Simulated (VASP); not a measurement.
# Pb (P6_3/mmc) in VASP: notebook

Runs on Pb. Level: revPBE. Tasks: relaxation of cell and atoms, single point.

Everything below comes from runs of VASP 6.6.1. Logs are shortened: lines on timing, memory, paths and dates and some standing lists are left out, and cuts for length are marked.

## 1. The cell of the first run

Symmetry: P6_3/mmc, No. 194, hexagonal system. The conventional cell has a = 3.501 Å, b = 3.501 Å, c = 5.716 Å, α = 90.00°, β = 90.00°, γ = 120.00°. Pb (site symmetry -6m2) has 12 Pb at 3.50 Å within 4.6 Å.

This isn't the form of Pb at room conditions, which is fcc.

## 2. Relaxation of cell and atoms, revPBE

Input file INCAR:

```
SYSTEM = Pb
PREC     = Accurate       ! precision mode
ENCUT    = 600            ! plane-wave cutoff, eV
EDIFF    = 1E-6           ! SCF threshold, eV
ISMEAR   = -1             ! smearing method
SIGMA    = 0.1            ! smearing width, eV
LREAL    = .False.        ! projectors in reciprocal space
LASPH    = .True.         ! aspherical terms in the spheres
NELM     = 60             ! most SCF steps
ALGO     = Normal         ! electronic algorithm
ISIF     = 3              ! what is computed and relaxed
LWAVE    = .False.        ! write WAVECAR
LCHARG   = .False.        ! write CHGCAR
GGA      = RE             ! functional
IBRION   = 2              ! ionic algorithm
NSW      = 80             ! ionic steps
EDIFFG   = -0.01          ! ionic threshold
```

Input file KPOINTS:

```
regular mesh
0
Gamma
  10 10 6
  0 0 0
```

Input file POSCAR:

```
Pb
1.0
    3.5005272341      0.0000000000      0.0000000000
   -1.7502636171      3.0315455114      0.0000000000
    0.0000000000      0.0000000000      5.7163609733
Pb
2
Direct
    0.3333333333      0.6666666667      0.2500000000
    0.6666666667      0.3333333333      0.7500000000
```

Potentials or basis: VASP PAW PBE potentials, release 64 (Pb_d).

Launch:

```console
cat potpaw_PBE.64/Pb_d/POTCAR > POTCAR
mpirun -np 1 vasp_std > vasp.out
```

OUTCAR:

```text
SYSTEM = Pb
   PREC = Accurate
   ENCUT = 600
   EDIFF = 1E-6
   ISMEAR = -1
   LREAL = .False.
   LASPH = .True.
   NELM = 60
   ISIF = 3
   GGA = RE
   IBRION = 2
   NSW = 80
   EDIFFG = -0.01

 ion  position               nearest neighbor table
   1  0.333  0.667  0.250-   2 3.50   2 3.50   2 3.50   2 3.50   2 3.50   2 3.50
   2  0.667  0.333  0.750-   1 3.50   1 3.50   1 3.50   1 3.50   1 3.50   1 3.50

  LATTYP: Found a hexagonal cell.
 ALAT       =     3.5005272341
 C/A-ratio  =     1.6330000000

  Lattice vectors:

 A1 = (   3.5005272341,   0.0000000000,   0.0000000000)
 A2 = (  -1.7502636171,   3.0315455114,   0.0000000000)
 A3 = (   0.0000000000,   0.0000000000,   5.7163609733)

Analysis of symmetry for initial positions (statically):
=====================================================================
 Subroutine PRICEL returns:
 Original cell was already a primitive cell.

 Routine SETGRP: Setting up the symmetry group for a
 hexagonal supercell.

 Subroutine GETGRP returns: Found 24 space group operations
 (whereof 12 operations were pure point group operations)
 out of a pool of 24 trial point group operations.

The static configuration has the point symmetry D_3d.
 The point group associated with its full space group is D_6h.

Analysis of symmetry for dynamics (positions and initial velocities):
=====================================================================
 Subroutine PRICEL returns:
 Original cell was already a primitive cell.

 Routine SETGRP: Setting up the symmetry group for a
 hexagonal supercell.

 Subroutine GETGRP returns: Found 24 space group operations
 (whereof 12 operations were pure point group operations)
 out of a pool of 24 trial point group operations.

The dynamic configuration has the point symmetry D_3d.
 The point group associated with its full space group is D_6h.

 Subroutine INISYM returns: Found 24 space group operations
 (whereof 12 operations are pure point group operations),
 and found     1 'primitive' translations

----------------------------------------------------------------------------------------

                                     Primitive cell

  volume of cell :      60.6621

  direct lattice vectors                    reciprocal lattice vectors
     3.500527234  0.000000000  0.000000000     0.285671253  0.164932375  0.000000000
    -1.750263617  3.031545511  0.000000000     0.000000000  0.329864749  0.000000000
     0.000000000  0.000000000  5.716360973     0.000000000  0.000000000  0.174936468

  length of vectors
     3.500527234  3.500527234  5.716360973     0.329864749  0.329864749  0.174936468

  position of ions in fractional coordinates (direct lattice)
     0.333333333  0.666666667  0.250000000
[... 65 lines left out ...]
   ions per type =               2
   NGX,Y,Z   is equivalent  to a cutoff of  13.30, 13.30, 13.96 a.u.
   NGXF,Y,Z  is equivalent  to a cutoff of  26.60, 26.60, 27.92 a.u.
 SYSTEM =  Pb
   PREC   = accura    normal or accurate (medium, high low for compatibility)
   ISTART =      0    job   : 0-new  1-cont  2-samecut
   ICHARG =      2    charge: 1-file 2-atom 10-const
   ISPIN  =      1    spin polarized calculation?
   LNONCOLLINEAR =      F non collinear calculations
   LSORBIT =      F    spin-orbit coupling
   LASPH  =      T    aspherical Exc in radial PAW
   ENCUT  =  600.0 eV  44.10 Ry    6.64 a.u.   6.99  6.99 11.42*2*pi/ulx,y,z
   NELM   =     60;   NELMIN=  2; NELMDL= -5     # of ELM steps
   EDIFF  = 0.1E-05   stopping-criterion for ELM
   LREAL  =      F    real-space projection
   EDIFFG = -.1E-01   stopping-criterion for IOM
   NSW    =     80    number of steps for IOM
   IBRION =      2    ionic relax: 0-MD 1-quasi-New 2-CG
   NFREE  =      1    steps in history (QN), initial steepest desc. (CG)
   ISIF   =      3    stress and relaxation
   ISYM   =      2    0-nonsym 1-usesym 2-fastsym
   POTIM  = 0.5000    time-step for ionic-motion
   TEBEG  =    0.0;   TEEND  =   0.0 temperature during run
   PSTRESS=    0.0 pullay stress
   NELECT =      28.0000    total number of electrons
   NUPDOWN=      -1.0000    fix difference up-down
   EMIN   =  10.00;   EMAX   =-10.00  energy-range for DOS
   EFERMI =   0.00;   METHOD = LEGACY
   ISMEAR =    -1;   SIGMA  =   0.10  broadening in eV -4-tet -1-fermi 0-gaus
   EFERMI_NEDOS =   21; number of points for ismear=-14 and -15
   IALGO  =     38    algorithm
   IMIX   =      4    mixing-type and parameters
     AMIX     =   0.40;   BMIX     =  1.00
     AMIX_MAG =   1.60;   BMIX_MAG =  1.00
  volume/ion in A,a.u.               =      30.33       204.68
  Fermi-wavevector in a.u.,A,eV,Ry     =   1.265188  2.390859 21.778859  1.600701
  Thomas-Fermi vector in A             =   2.398454
   LORBIT       =      0    0 simple, 1 ext, 2 COOP (PROOUT), +10 PAW based schemes
   GGA     = RE    functional components
   LHFCALC =     F    Hartree Fock is set to
   AEXX    =    0.0000 exact exchange contribution
   IVDW    =     0    specifies the selected vdW correction
   LEPSILON=     F    determine dielectric tensor
   LRPA    =     F    only Hartree local field effects (RPA)
 conjugate gradient relaxation of ions
 non-spin polarized calculation
  energy-cutoff  :      600.00
  volume of cell :       60.66
 maximum number of plane-waves:      2045
 NGX is ok and might be reduce to    28

--------------------------------------- Ionic step        1  -------------------------------------------

 number of electron      28.0000001 magnetization

 Free energy of the ion-electron system (eV)
  ---------------------------------------------------
  ext. energy  EPLUGINS =         0.00000000
  ---------------------------------------------------
  free energy    TOTEN  =        -6.42757530 eV

  energy without entropy =       -6.38298478  energy(sigma->0) =       -6.40528004

 E-fermi :   7.3450     XC(G=0): -10.1157

 val. band max:        7.3383665927   @ k =   0.3000   0.2000   0.1667
 cond. band min:       7.3703601109   @ k =   0.4000   0.2000   0.5000
 fundamental gap:      0.0319935182
 Fermi energy:         7.3450137017

 k-point     1 :       0.0000    0.0000    0.0000
  band No.  band energies     occupation
      1      -9.7903      2.00000
      2      -9.7624      2.00000
      3      -9.7359      2.00000
      4      -9.7359      2.00000
      5      -9.7152      2.00000
      6      -9.7152      2.00000
[... 638 lines left out ...]
--------------------------------------- Ionic step        5  -------------------------------------------

 number of electron      28.0000000 magnetization

 Free energy of the ion-electron system (eV)
  ---------------------------------------------------
  ext. energy  EPLUGINS =         0.00000000
  ---------------------------------------------------
  free energy    TOTEN  =        -6.47449968 eV

  energy without entropy =       -6.42777587  energy(sigma->0) =       -6.45113778

 E-fermi :   6.5018     XC(G=0):  -9.7445

 val. band max:        6.4716707187   @ k =   0.2000   0.1000   0.0000
 cond. band min:       6.5319380024   @ k =   0.3000   0.2000   0.1667
 fundamental gap:      0.0602672837
 Fermi energy:         6.5017832435

 k-point     1 :       0.0000    0.0000    0.0000
  band No.  band energies     occupation
      1     -10.5649      2.00000
      2     -10.5530      2.00000
      3     -10.5296      2.00000
      4     -10.5296      2.00000
      5     -10.5142      2.00000
      6     -10.5142      2.00000
[... 524 lines left out ...]
  FREE ENERGIE OF THE ION-ELECTRON SYSTEM (eV)
  ---------------------------------------------------
  free  energy   TOTEN  =        -6.4744996766 eV

  energy  without entropy=       -6.4277758742  energy(sigma->0) =       -6.45113778

 reached required accuracy - stopping structural energy minimisation
```

OSZICAR:

```text
N       E                     dE             d eps       ncg     rms          rms(c)
DAV:   1     0.296600235406E+03    0.29660E+03   -0.15866E+04  2016   0.210E+03
DAV:   2     0.142886265724E+02   -0.28231E+03   -0.27864E+03  2020   0.457E+02
DAV:   3    -0.582818835757E+01   -0.20117E+02   -0.19826E+02  2566   0.152E+02
[... 39 lines left out ...]
DAV:   1    -0.647490288953E+01   -0.43348E-03   -0.15207E-02  2180   0.183E+00    0.985E-02
DAV:   2    -0.647458628089E+01    0.31661E-03   -0.75423E-04  2290   0.482E-01    0.463E-02
DAV:   3    -0.647449900112E+01    0.87280E-04   -0.26719E-04  2594   0.280E-01    0.104E-02
DAV:   4    -0.647449951005E+01   -0.50893E-06   -0.25618E-05  2362   0.692E-02    0.250E-03
DAV:   5    -0.647449967663E+01   -0.16658E-06   -0.14103E-06  1072   0.164E-02
   5 F= -.64744997E+01 E0= -.64511378E+01  d E =-.311463E-04
```

Run time: 67 s. Hardware: 1 thread of Intel Xeon 6975P-C (Granite Rapids), shared host; peak memory 0.22 GiB.

Results:

| Item | Value |
| --- | --- |
| Free energy | -6.4745 eV |
| Relaxed volume | 32.78 Å³/atom |
| Relaxed cell | a = 3.589 Å, b = 3.589 Å, c = 5.879 Å, α = 90.00°, β = 90.00°, γ = 120.00° |
| Space group after relaxing (to 0.1 Å) | P6_3/mmc (No. 194) |
| Energy gained by relaxing | 23.5 meV/atom |
| Ionic steps | 5 |
| Pressure after relaxing | 0.0 GPa |
| Band gap on the k mesh | zero (bands 14 and 15 overlap by 6.61 eV) |

The path:
```
step  energy change (eV)  largest force (eV/Å)  pressure (GPa)  volume (Å³)
   1              0.0000                0.0000            3.30        60.66
   2             -0.0460                0.0000           -0.42        66.31
   3             -0.0469                0.0000            0.02        65.52
   4             -0.0469                0.0000           -0.03        65.62
   5             -0.0469                0.0000           -0.01        65.56
```

Final structure:
```xyz
2
Lattice="3.5886 0.0000 0.0000 -1.7943 3.1078 0.0000 0.0000 0.0000 5.8789" Properties=species:S:1:pos:R:3 pbc="T T T"
Pb    0.0000    2.0719    1.4697
Pb    1.7943    1.0359    4.4091
```

Levels at points of the mesh, in eV from the Fermi level:
| k point | band 11 | band 12 | band 13 | band 14 | band 15 | band 16 | band 17 | band 18 |
| --- | --- | --- | --- | --- | --- | --- | --- | --- |
| (0.00, 0.00, 0.00) | -11.22 | -8.05 | -3.81 | 5.22 | 5.22 | 6.82 | 6.82 | 6.92 |
| (0.50, 0.00, 0.00) | -8.16 | -7.07 | -2.76 | -1.37 | -0.37 | 1.71 | 2.03 | 5.20 |
| (0.00, 0.00, 0.50) | -10.13 | -10.13 | 0.63 | 0.63 | 5.98 | 5.98 | 5.98 | 5.98 |
| (0.50, 0.00, 0.50) | -7.49 | -7.49 | -3.33 | -3.33 | 3.26 | 3.26 | 3.26 | 3.26 |

Caveat: the PAW data sets were made with another functional, which shifts forces and pressure a little; spin-orbit coupling is left out, which moves the levels of the heavy elements.

## 3. Single point, revPBE

This run uses another cell than the first one, of 32.81 Å³/atom.

Input file INCAR:

```
PREC = Accurate
ENCUT = 520
EDIFF = 1E-6
ISMEAR = -1
SIGMA = 0.1
LREAL = F
LASPH = T
NELM = 60
ALGO = Normal
ISIF = 2
LWAVE = F
LCHARG = T
GGA = RE
LELF = T
LVHAR = T
NBANDS = 21
```

Input file KPOINTS:

```
Automatic mesh
0
Gamma
  17 17 9
```

Input file POSCAR:

```
Pb
1.0
    3.5887076659      0.0000000000      0.0000000000
   -1.7943538330      3.1079120054      0.0000000000
    0.0000000000      0.0000000000      5.8835305524
Pb
2
Direct
    0.3333333333      0.6666666667      0.2500000000
    0.6666666667      0.3333333333      0.7500000000
```

Potentials or basis: VASP PAW PBE potentials, release 64 (Pb_d).

Launch:

```console
cat potpaw_PBE.64/Pb_d/POTCAR > POTCAR
mpirun -np 1 vasp_std > vasp.out
```

Wall time 60 s (1 thread of Intel Xeon 6975P-C (Granite Rapids), shared host); peak memory 0.31 GiB.

The run converged. Its results:

```yaml
Free_energy: -6.4731 eV
Pressure: -0.1 GPa
Band_gap_on_the_k_mesh: zero (bands 14 and 15 overlap by 6.89 eV)
```

Stress tensor (GPa, compression positive):
```
-0.21  0.00  0.00
 0.00 -0.21  0.00
 0.00  0.00  0.27
```

Levels at points of the mesh, in eV from the Fermi level:
| k point | band 11 | band 12 | band 13 | band 14 | band 15 | band 16 | band 17 | band 18 |
| --- | --- | --- | --- | --- | --- | --- | --- | --- |
| (0.00, 0.00, 0.00) | -11.21 | -8.06 | -3.80 | 5.22 | 5.22 | 6.81 | 6.81 | 6.90 |

Caveat: the PAW data sets were made with another functional, which shifts forces and pressure a little; spin-orbit coupling is left out, which moves the levels of the heavy elements.

The gap in the log of VASP goes by the Fermi energy; the results here count the filled bands.